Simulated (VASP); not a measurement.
Write the native input for VASP 6.6.1 that does the following.

| Item | Value |
| --- | --- |
| Task | single point |
| Functional | PBE |
| Potentials or basis | VASP PAW PBE potentials, release 64 (Si, N_h, O_h) |
| Cutoff | 1000 eV |
| k mesh | 1 × 1 × 1 |
| Occupations | fermi-dirac, width 0.01 eV |
| Spin | no spin polarisation |
| Dipole correction | no |
| Further INCAR settings | LREAL = Auto; ALGO = Normal; EDIFF = 1e-06; NBANDS = 87 |

The structure of Si12N16O (a cell with a defect) lies in POSCAR:

```
Si12N16O
1.0
    7.6633883341      0.0000000029      0.0000000000
   -3.8316941696      6.6366889750      0.0000000000
    0.0000000000      0.0000000000      5.8522780000
Si N O
12 16 1
Direct
    0.2309917272      0.8247330317      0.3801250963
    0.4059846699      0.2276433767      0.1300996431
    0.8250018878      0.5927803569      0.1319805569
    0.1842180543      0.4093556210      0.3801028288
    0.5942302968      0.7655453603      0.3801310289
    0.7833649095      0.1871146280      0.1397580003
    0.2319212267      0.8214646319      0.8801414385
    0.4059365887      0.2276053773      0.6301428508
    0.8250437922      0.5928673062      0.6282911436
    0.1868443527      0.4124867030      0.8801160933
    0.6111384812      0.7659850298      0.8802018147
    0.7833503917      0.1871530037      0.6202886609
    0.3363784748      0.6703532820      0.3801660296
    0.6684737158      0.3308914987      0.1328899801
    0.9683708477      0.6717718584      0.3801231399
    0.2995743957      0.9650313701      0.1287609943
    0.6539978492      0.6800831912      0.1372294363
    0.3253257811      0.2874172129      0.3801266202
    0.0431908596      0.3413199960      0.1300203006
    0.7175339653      0.0343205820      0.3800254922
    0.3463295798      0.6736117022      0.8801267606
    0.6684618843      0.3309436812      0.6273410297
    0.9664885746      0.6657719915      0.8801455333
    0.2995686575      0.9650135485      0.6314997657
    0.6542950385      0.6804757113      0.6231037086
    0.3368616118      0.2985795036      0.8801150131
    0.0431748312      0.3411737021      0.6301869236
    0.7203817296      0.0501311641      0.8800176204
   -0.1310738877     -0.0236858214     -0.1193763939
```

These files were run (other wordings do the same):

INCAR

```
  PREC = Accurate
  ENCUT = 1000
  EDIFF = 1E-6
  ISMEAR = -1
  SIGMA = 0.01
  LREAL = Auto
  LASPH = True
  NELM = 120
  ALGO = Normal
  ISIF = 2
  LWAVE = False
  LCHARG = False
  GGA = PE
  NBANDS = 87
  GGA_COMPAT = False
```

KPOINTS

```
regular mesh
0
Gamma
  1 1 1
```

Potentials or basis: VASP PAW PBE potentials, release 64 (Si, N_h, O_h).

Command:

```console
$ cat potpaw_PBE.64/Si/POTCAR potpaw_PBE.64/N_h/POTCAR potpaw_PBE.64/O_h/POTCAR > POTCAR
$ mpirun -np 1 vasp_gam > vasp.out
```

Results of the run:

```
Pressure      : 2.8 GPa
Largest force : 0.059 eV/Å
```

Caveat: the k points lie up to 1.07 Å⁻¹ apart, too coarse for converged energies, forces and pressures.

Wall time 3.7 min on 1 thread of AMD EPYC 7571, on a shared host, peak memory 0.67 GiB.
